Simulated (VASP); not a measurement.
# SnSe (Fm-3m) in VASP: further runs, part 2 of 2

VASP 6.6.1. The steps go on from the part before.

## (5) Elastic constants, PBEsol

Input file INCAR:

```
SYSTEM = SnSe
PREC = Accurate ; ENCUT = 600
EDIFF = 1E-8 ; ISMEAR = -1
SIGMA = 0.05 ; LREAL = .False.
LASPH = .True. ; NELM = 100
ALGO = Normal ; ISIF = 3
LWAVE = .False. ; LCHARG = .True.
GGA = PS ; NBANDS = 17
IBRION = 6 ; NFREE = 2
POTIM = 0.015 ; NSW = 1
```

Input file KPOINTS:

```
regular mesh
0
Gamma
  6 6 6
  0 0 0
```

Input file POSCAR:

```
SnSe
1.0
    0.0000000000      3.0100000000      3.0100000000
    3.0100000000      0.0000000000      3.0100000000
    3.0100000000      3.0100000000      0.0000000000
Sn Se
1 1
Direct
    0.0000000000      0.0000000000      0.0000000000
    0.5000000000      0.5000000000      0.5000000000
```

Potentials or basis: VASP PAW PBE potentials, release 64 (Sn_d, Se).

Started as:

```
$ cat potpaw_PBE.64/Sn_d/POTCAR potpaw_PBE.64/Se/POTCAR > POTCAR
$ mpirun -np 1 vasp_std > vasp.out
```

OUTCAR:

```text
SYSTEM = SnSe
   PREC = Accurate
   ENCUT = 600
   EDIFF = 1E-8
   ISMEAR = -1
   LREAL = .False.
   LASPH = .True.
   NELM = 100
   ISIF = 3
   GGA = PS
   IBRION = 6
   NFREE = 2
   POTIM = 0.015
   NSW = 1

 ion  position               nearest neighbor table
   1  0.000  0.000  0.000-   2 3.01   2 3.01   2 3.01   2 3.01   2 3.01   2 3.01
   2  0.500  0.500  0.500-   1 3.01   1 3.01   1 3.01   1 3.01   1 3.01   1 3.01

  LATTYP: Found a face centered cubic cell.
 ALAT       =     6.0200000000

  Lattice vectors:

 A1 = (   0.0000000000,   3.0100000000,   3.0100000000)
 A2 = (   3.0100000000,   0.0000000000,   3.0100000000)
 A3 = (   3.0100000000,   3.0100000000,   0.0000000000)

Analysis of symmetry for initial positions (statically):
=====================================================================
 Subroutine PRICEL returns:
[... 892 lines left out ...]
  x     0.00000     0.00000     0.00000     0.00000     0.00000     0.00000
  y     0.00000     0.00000     0.00000     0.00000     0.00000     0.00000
  z     0.00000     0.00000     0.00000     0.00000     0.00000     0.00000

 INTERNAL STRAIN TENSOR FOR ION    2 for displacements in x,y,z  (eV/Angst):
          X           Y           Z          XY          YZ          ZX
  --------------------------------------------------------------------------------
  x     0.00000     0.00000     0.00000     0.00000     0.00000     0.00000
  y     0.00000     0.00000     0.00000     0.00000     0.00000     0.00000
  z     0.00000     0.00000     0.00000     0.00000     0.00000     0.00000

 Eigenvectors and eigenvalues of the dynamical matrix
 ----------------------------------------------------

   1 f  =    0.000719 THz     0.004516 2PiTHz    0.023973 cm-1     0.002972 meV
             X         Y         Z           dx          dy          dz
      0.000000  0.000000  0.000000    -0.018077    0.152550   -0.760712
      3.010000  3.010000  3.010000    -0.014690    0.123965   -0.618172
[... 21 lines left out ...]
   6 f/i=    0.405844 THz     2.549995 2PiTHz   13.537507 cm-1     1.678436 meV
             X         Y         Z           dx          dy          dz
      0.000000  0.000000  0.000000     0.005543   -0.361031    0.517055
      3.010000  3.010000  3.010000    -0.006821    0.444278   -0.636279

--------------------------------------------------------------------------------------------------------

 ELASTIC MODULI CONTR FROM IONIC RELAXATION (kBar)
 Direction    XX          YY          ZZ          XY          YZ          ZX
 --------------------------------------------------------------------------------
 XX           0.0000      0.0000      0.0000      0.0000      0.0000      0.0000
 YY           0.0000      0.0000      0.0000      0.0000      0.0000      0.0000
 ZZ           0.0000      0.0000      0.0000      0.0000      0.0000      0.0000
 XY           0.0000      0.0000      0.0000      0.0000      0.0000      0.0000
 YZ           0.0000      0.0000      0.0000      0.0000      0.0000      0.0000
 ZX           0.0000      0.0000      0.0000      0.0000      0.0000      0.0000
 --------------------------------------------------------------------------------

 TOTAL ELASTIC MODULI (kBar)
 Direction    XX          YY          ZZ          XY          YZ          ZX
 --------------------------------------------------------------------------------
 XX        1250.5847    115.1014    115.1014      0.0000      0.0000      0.0000
 YY         115.1014   1250.5847    115.1014      0.0000      0.0000      0.0000
 ZZ         115.1014    115.1014   1250.5847      0.0000      0.0000      0.0000
 XY           0.0000      0.0000      0.0000    186.8869     -0.0000      0.0000
 YZ           0.0000      0.0000      0.0000     -0.0000    186.8869     -0.0000
 ZX           0.0000      0.0000      0.0000      0.0000     -0.0000    186.8869
 --------------------------------------------------------------------------------
```

OSZICAR:

```text
N       E                     dE             d eps       ncg     rms          rms(c)
DAV:   1     0.137923804265E+03    0.13792E+03   -0.10437E+04   552   0.158E+03
DAV:   2     0.366008443414E+01   -0.13426E+03   -0.13049E+03   584   0.372E+02
[... 196 lines left out ...]
DAV:   2    -0.899307047425E+01   -0.23062E-02   -0.24405E-02  1114   0.836E-01    0.430E-02
DAV:   3    -0.899303685143E+01    0.33623E-04   -0.21708E-04  1347   0.956E-02    0.266E-02
DAV:   4    -0.899302445801E+01    0.12393E-04   -0.63133E-05  1183   0.407E-02    0.811E-03
DAV:   5    -0.899302512658E+01   -0.66857E-06   -0.10944E-05  1123   0.165E-02    0.516E-03
DAV:   6    -0.899302513658E+01   -0.10004E-07   -0.30711E-07  1297   0.341E-03    0.305E-03
DAV:   7    -0.899302509523E+01    0.41352E-07   -0.95725E-08  1162   0.189E-03    0.434E-04
DAV:   8    -0.899302509730E+01   -0.20659E-08   -0.18019E-08  1108   0.706E-04
  17 F= -.89930251E+01 E0= -.89930033E+01  d E =-.436257E-04
```

stdout:

```text
POSCAR found type information on POSCAR SnSe
 POSCAR found :  2 types and       2 ions
 scaLAPACK will be used
 -----------------------------------------------------------------------------
|                                                                             |
|                                                                             |
|     You enforced a specific xc type in the INCAR file but a different       |
|     I HOPE YOU KNOW WHAT YOU ARE DOING!                                     |
|                                                                             |
[... 33 lines left out ...]
 Finite differences progress:
 bond charge predicted
 Finite differences progress:
 bond charge predicted
 Finite differences progress:
 bond charge predicted
 Finite differences progress:
 bond charge predicted
 Finite differences progress:
 bond charge predicted
 Finite differences progress:
```

It took 17 min on 1 thread of Intel Xeon 8259CL, shared host; peak memory 0.33 GiB.

What came out:

* Elastic constants C11, C12, C44: 123, 9, 19 GPa
* Voigt bulk modulus: 47 GPa
* Highest phonon frequency at Γ, LO-TO splitting left out: 0 cm⁻¹

Phonon frequencies in cm⁻¹ (negative: imaginary):
```csv
q point,frequencies
"(0.000, 0.000, 0.000)",-14 -14 -14 0 0 0
```

Elastic tensor in Voigt notation (GPa, in the Cartesian axes of the cell as first typed):
```
123   9   9   0   0   0
  9 123   9   0   0   0
  9   9 123   0   0   0
  0   0   0  19   0   0
  0   0   0   0  19   0
  0   0   0   0   0  19
```

Clamped-ion elastic tensor (GPa):
```
123   9   9   0   0   0
  9 123   9   0   0   0
  9   9 123   0   0   0
  0   0   0  19   0   0
  0   0   0   0  19   0
  0   0   0   0   0  19
```

Pressure term: the cell is under a tension of 2.2 GPa (a pressure of −2.2 GPa), the mean of the first three numbers on the first "in kB" line of OUTCAR. By the convention of its IBRION = 6 tables, VASP leaves the pressure out of the nine constants of the upper-left block (C11, C12, …, C33). The slopes of stress against strain, which give the moduli and decide stability, include it. So 2.2 GPa was taken from those nine, and the others, such as C44, are unchanged. That makes C11 123 GPa in place of 125, and the Voigt bulk modulus 47 GPa in place of 49. The table in the OUTCAR excerpt is as VASP printed it.

Caveat: the cell is under stress, which shifts elastic constants; some modes are imaginary; the PAW data sets were made with another functional, which shifts forces and pressure a little; spin-orbit coupling is left out, which moves the levels of the heavy elements.

## (6) Vibrations by perturbation theory, PBEsol

Input file INCAR:

```
SYSTEM = SnSe
PREC     = Accurate       ! precision mode
ENCUT    = 520            ! plane-wave cutoff, eV
EDIFF    = 1E-8           ! SCF threshold, eV
ISMEAR   = 0              ! smearing method
SIGMA    = 0.01           ! smearing width, eV
LREAL    = .FALSE.        ! projectors in reciprocal space
LASPH    = .TRUE.         ! aspherical terms in the spheres
NELM     = 60             ! most SCF steps
ALGO     = Normal         ! electronic algorithm
ISIF     = 2              ! what is computed and relaxed
LWAVE    = .FALSE.        ! write WAVECAR
LCHARG   = .FALSE.        ! write CHGCAR
GGA      = PS             ! functional
NBANDS   = 17             ! bands
IBRION   = 8              ! ionic algorithm
NSW      = 1              ! ionic steps
LEPSILON = .TRUE.         ! dielectric tensor by DFPT
```

Input file KPOINTS:

```
regular mesh
0
G
  8 8 8
  0 0 0
```

POSCAR is that of step 5.

Potentials or basis: VASP PAW PBE potentials, release 64 (Sn_d, Se).

Started as:

```
$ cat potpaw_PBE.64/Sn_d/POTCAR potpaw_PBE.64/Se/POTCAR > POTCAR
$ mpirun -np 1 vasp_std > vasp.out
```

OUTCAR:

```text
SYSTEM = SnSe
   PREC = Accurate
   ENCUT = 520
   EDIFF = 1E-8
   ISMEAR = 0
   LREAL = .FALSE.
   LASPH = .TRUE.
   NELM = 60
   ISIF = 2
   GGA = PS
   IBRION = 8
   NSW = 1
   LEPSILON = .TRUE.

 ion  position               nearest neighbor table
   1  0.000  0.000  0.000-   2 3.01   2 3.01   2 3.01   2 3.01   2 3.01   2 3.01
   2  0.500  0.500  0.500-   1 3.01   1 3.01   1 3.01   1 3.01   1 3.01   1 3.01

  LATTYP: Found a face centered cubic cell.
 ALAT       =     6.0200000000

  Lattice vectors:

 A1 = (   0.0000000000,   3.0100000000,   3.0100000000)
 A2 = (   3.0100000000,   0.0000000000,   3.0100000000)
 A3 = (   3.0100000000,   3.0100000000,   0.0000000000)

Analysis of symmetry for initial positions (statically):
=====================================================================
 Subroutine PRICEL returns:
 Original cell was already a primitive cell.
[... 780 lines left out ...]

 SECOND DERIVATIVES (NOT SYMMETRIZED)
 ------------------------------------
               1X          1Y          1Z          2X          2Y          2Z
  1X     0.006214    0.000000    0.000000   -0.006214    0.000000    0.000000
  1Y     0.000000    0.006214    0.000000    0.000000   -0.006214    0.000000
  1Z     0.000000    0.000000    0.006214    0.000000    0.000000   -0.006214
  2X    -0.027778    0.000000    0.000000    0.027778    0.000000    0.000000
  2Y     0.000000   -0.027778    0.000000    0.000000    0.027778    0.000000
  2Z     0.000000    0.000000   -0.027778    0.000000    0.000000    0.027778

 Eigenvectors and eigenvalues of the dynamical matrix
 ----------------------------------------------------

   1 f  =    0.083685 THz     0.525811 2PiTHz    2.791447 cm-1     0.346095 meV
             X         Y         Z           dx          dy          dz
      0.000000  0.000000  0.000000     0.283197   -0.606525    0.613504
      3.010000  3.010000  3.010000     0.130675   -0.279867    0.283088
[... 21 lines left out ...]
   6 f/i=    0.325234 THz     2.043505 2PiTHz   10.848637 cm-1     1.345059 meV
             X         Y         Z           dx          dy          dz
      0.000000  0.000000  0.000000     0.000000    0.000000   -0.418975
      3.010000  3.010000  3.010000     0.000000    0.000000    0.907998

--------------------------------------------------------------------------------------------------------

 MACROSCOPIC STATIC DIELECTRIC TENSOR IONIC CONTRIBUTION
 ------------------------------------------------------
        5476.558438     0.000000    -0.000000
           0.000000  5476.558438     0.000000
          -0.000000     0.000000  5476.558438
 ------------------------------------------------------

 ELASTIC MODULI CONTR FROM IONIC RELAXATION (kBar)
 Direction    XX          YY          ZZ          XY          YZ          ZX
 --------------------------------------------------------------------------------
 XX           0.0000      0.0000      0.0000      0.0000      0.0000      0.0000
 YY           0.0000      0.0000      0.0000      0.0000      0.0000      0.0000
 ZZ           0.0000      0.0000      0.0000      0.0000      0.0000      0.0000
 XY           0.0000      0.0000      0.0000      0.0000      0.0000      0.0000
 YZ           0.0000      0.0000      0.0000      0.0000      0.0000      0.0000
 ZX           0.0000      0.0000      0.0000      0.0000      0.0000      0.0000
 --------------------------------------------------------------------------------

 PIEZOELECTRIC TENSOR IONIC CONTR  for field in x, y, z        (C/m^2)
          XX          YY          ZZ          XY          YZ          ZX
  --------------------------------------------------------------------------------
  x     0.00000     0.00000     0.00000     0.00000     0.00000     0.00000
  y     0.00000     0.00000     0.00000     0.00000     0.00000     0.00000
  z     0.00000     0.00000     0.00000     0.00000     0.00000     0.00000
```

stdout:

```text
POSCAR found type information on POSCAR SnSe
 POSCAR found :  2 types and       2 ions
 scaLAPACK will be used
 -----------------------------------------------------------------------------
|                                                                             |
|                                                                             |
|     You enforced a specific xc type in the INCAR file but a different       |
[... 39 lines left out ...]
 force on displaced ion       1 direction 1 :   0.006   0.000   0.000
 Born effective charge ion    1 direction 1 :   6.052   0.000   0.000
 Linear response progress:
 first order change of Fermi-energy  -0.32040E-04
 force on displaced ion       2 direction 1 :   0.028   0.000   0.000
 Born effective charge ion    2 direction 1 :  -5.477   0.000   0.000
 Born effective charges drift removed
 Linear response finished
```

Wall time 14 min (1 thread of Intel Xeon 8259CL, shared host); peak memory 0.31 GiB.

What came out:

```yaml
Electronic_dielectric_tensor_diagonal: 28.37
Born_charges_mean_of_the_diagonal: Sn +5.76; Se -5.76 e
Highest_phonon_frequency_at_Γ_LO-TO_splitting_left_out: 3 cm⁻¹
```

Phonon frequencies in cm⁻¹ (negative: imaginary):
```tsv
q point	frequencies
(0.000, 0.000, 0.000)	-11 -11 -11 3 3 3
```

Electronic dielectric tensor:
```
28.37  0.00  0.00
 0.00 28.37  0.00
 0.00  0.00 28.37
```

Born effective charge tensors (e):
atom 1, Sn
```
5.76 0.00 0.00
0.00 5.76 0.00
0.00 0.00 5.76
```
atom 2, Se
```
-5.76  0.00  0.00
 0.00 -5.76  0.00
 0.00  0.00 -5.76
```

Caveat: the cell stands under pressure or tension, which shifts response properties; some modes are imaginary; the PAW data sets were made with another functional, which shifts forces and pressure a little; spin-orbit coupling is left out, which moves the levels of the heavy elements.
